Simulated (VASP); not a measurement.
Input of a VASP 6.6.1 run:

File POSCAR:

```
Al2Cu
1.0
   -2.0273575168      2.0273575168      2.7809778880
    2.0273575168     -2.0273575168      2.7809778880
    2.0273575168      2.0273575168     -2.7809778880
Al Cu
2 1
Direct
    0.7500000000      0.2500000000      0.5000000000
    0.2500000000      0.7500000000      0.5000000000
    0.5000000000      0.5000000000      0.0000000000
```

Contents of INCAR.step1:

```
SYSTEM = Al2Cu
PREC     = Accurate       ! precision mode
ENCUT    = 520            ! plane-wave cutoff, eV
ISMEAR   = 0              ! smearing method
SIGMA    = 0.15           ! smearing width, eV
LREAL    = .FALSE.        ! projectors in reciprocal space
LASPH    = .TRUE.         ! aspherical terms in the spheres
NELM     = 60             ! most SCF steps
NBANDS   = 16             ! bands
GGA      = PE             ! functional
ALGO     = Normal         ! electronic algorithm
EDIFF    = 1E-4           ! SCF threshold, eV
LWAVE    = .TRUE.         ! write WAVECAR
LCHARG   = .FALSE.        ! write CHGCAR
```

INCAR.step2

```
SYSTEM = Al2Cu
PREC     = Accurate       ! precision mode
ENCUT    = 520            ! plane-wave cutoff, eV
EDIFF    = 1E-7           ! SCF threshold, eV
ISMEAR   = 0              ! smearing method
SIGMA    = 0.15           ! smearing width, eV
LREAL    = .FALSE.        ! projectors in reciprocal space
LASPH    = .TRUE.         ! aspherical terms in the spheres
NELM     = 60             ! most SCF steps
ALGO     = Normal         ! electronic algorithm
ISIF     = 2              ! what is computed and relaxed
LWAVE    = .FALSE.        ! write WAVECAR
LCHARG   = .FALSE.        ! write CHGCAR
METAGGA  = R2SCAN         ! meta-GGA
LMIXTAU  = .TRUE.       
NBANDS   = 16             ! bands
ISTART   = 1
```

Contents of KPOINTS:

```
regular mesh
0
G
  16 16 16
  0 0 0
```

Potentials or basis: VASP PAW PBE potentials, release 64 (Al, Cu).

Run with:

```bash
$ cat potpaw_PBE.64/Al/POTCAR potpaw_PBE.64/Cu/POTCAR > POTCAR
$ cp INCAR.step1 INCAR
$ mpirun -np 1 vasp_std > vasp.out
$ cp INCAR.step2 INCAR
$ mpirun -np 1 vasp_std > vasp.out
```

Q: Estimate the band gap on the k mesh.

A: Zero (an odd number of electrons rules out a gap without spin polarisation).

Q: Estimate the pressure.

A: 3.4 GPa.

Stress tensor (GPa, compression positive):
```
2.13 0.00 0.00
0.00 2.13 0.00
0.00 0.00 5.97
```

Caveat: the cell differs from its parent crystal (strain +0.000 along x and y, -0.030 along z); the cell stands under pressure; the PAW data sets were made with another functional, which shifts forces and pressure a little.

Run time: the r2SCAN single point behind this (3 atoms in its input) needed 17 min of wall time on one MPI rank of Intel Xeon 6975P-C (Granite Rapids). The host was shared with other jobs, which can slow a run.
